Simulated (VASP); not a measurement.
Here is a VASP 6.6.1 calculation.

Contents of INCAR:

```
  PREC = Accurate
  ENCUT = 520
  EDIFF = 1E-6
  ISMEAR = 0
  SIGMA = 0.03
  LREAL = Auto
  LASPH = T
  NELM = 120
  ALGO = Normal
  ISIF = 2
  LWAVE = F
  LCHARG = F
  GGA = PE
  IVDW = 12
  NBANDS = 260
  GGA_COMPAT = F
  NELMDL = -8
```

Contents of KPOINTS:

```
Automatic mesh
0
Gamma
  1 1 1
```

Contents of POSCAR:

```
Ga24BN24Cl3
1.0
    9.5670000000      0.0000000000      0.0000000000
    0.0000000000     10.3700000000      0.0000000000
    0.0000000000      0.0000000000     19.1823400000
Ga N B Cl
24 24 1 3
Direct
    0.1666670000      0.0000000000      0.1303280000
    0.0000000000      0.2500000000      0.1783190000
    0.0035336277      0.0043736918      0.2803710651
    0.1678111856      0.2672096707      0.3112009809
    0.1666670000      0.5000000000      0.1303280000
    0.0000000000      0.7500000000      0.1783190000
    0.0002504868      0.5027131268      0.2819889748
    0.1674474044      0.7668294531      0.3121044135
    0.5000000000      0.0000000000      0.1303280000
    0.3333330000      0.2500000000      0.1783190000
    0.3312870988      0.0055227295      0.2780651112
    0.4970032249      0.2637773147      0.3187935829
    0.5000000000      0.5000000000      0.1303280000
    0.3333330000      0.7500000000      0.1783190000
    0.3339717388      0.5029344544      0.2811353744
    0.4960841569      0.7569184268      0.3215564028
    0.8333330000      0.0000000000      0.1303280000
    0.6666670000      0.2500000000      0.1783190000
    0.6732757170      0.0062879715      0.2773340936
    0.8325238177      0.2676005900      0.3121035110
    0.8333330000      0.5000000000      0.1303280000
    0.6666670000      0.7500000000      0.1783190000
    0.6650026082      0.5022459767      0.2823647555
    0.8327479954      0.7655347806      0.3112797354
    0.1666670000      0.1885000000      0.1303280000
    0.0000000000      0.4385000000      0.1783190000
   -0.0001128440      0.1897947267      0.2809934873
    0.1674123842      0.4419956305      0.3221439990
    0.1666670000      0.6885000000      0.1303280000
    0.0000000000      0.9385000000      0.1783190000
    0.0005300384      0.6884959580      0.2812534692
    0.1694743335      0.9422629881      0.3211789433
    0.5000000000      0.1885000000      0.1303280000
    0.3333330000      0.4385000000      0.1783190000
    0.3338430576      0.1900125071      0.2775853653
    0.4988519831      0.4412425134      0.3232650020
    0.5000000000      0.6885000000      0.1303280000
    0.3333330000      0.9385000000      0.1783190000
    0.3338410642      0.6903019746      0.2790524759
    0.5048569002      0.9449506179      0.3256407423
    0.8333330000      0.1885000000      0.1303280000
    0.6666670000      0.4385000000      0.1783190000
    0.6645036373      0.1904213015      0.2814904325
    0.8330139195      0.4425537734      0.3223704084
    0.8333330000      0.6885000000      0.1303280000
    0.6666670000      0.9385000000      0.1783190000
    0.6628442395      0.6899011472      0.2829235229
    0.8364474507      0.9405169647      0.3166737320
    0.5079336173      0.9664370928      0.4025827373
    0.4072585167      0.8049685552      0.4395231033
    0.6728060979      0.9613841116      0.4505260816
    0.4169890428      1.1211178781      0.4320718683
```

Potentials or basis: VASP PAW PBE potentials, release 64 (Ga_d, N, B, Cl).

Command:

```bash
$ cat potpaw_PBE.64/Ga_d/POTCAR potpaw_PBE.64/N/POTCAR potpaw_PBE.64/B/POTCAR potpaw_PBE.64/Cl/POTCAR > POTCAR
$ mpirun -np 1 vasp_gam > vasp.out
```

(1) Predict the band gap on the k mesh.

(2) Predict the largest force.

(3) Predict the dispersion energy per atom.

## Answers

(1) 0.82 eV.

(2) 2.432 eV/Å.

(3) -0.163 eV.

Caveat: the k points lie up to 0.66 Å⁻¹ apart.

The PBE+D3(BJ) single point behind this (52 atoms in its input) took 18 min on one MPI rank of Intel Xeon 6975P-C (Granite Rapids). The host was shared with other jobs, which can slow a run.
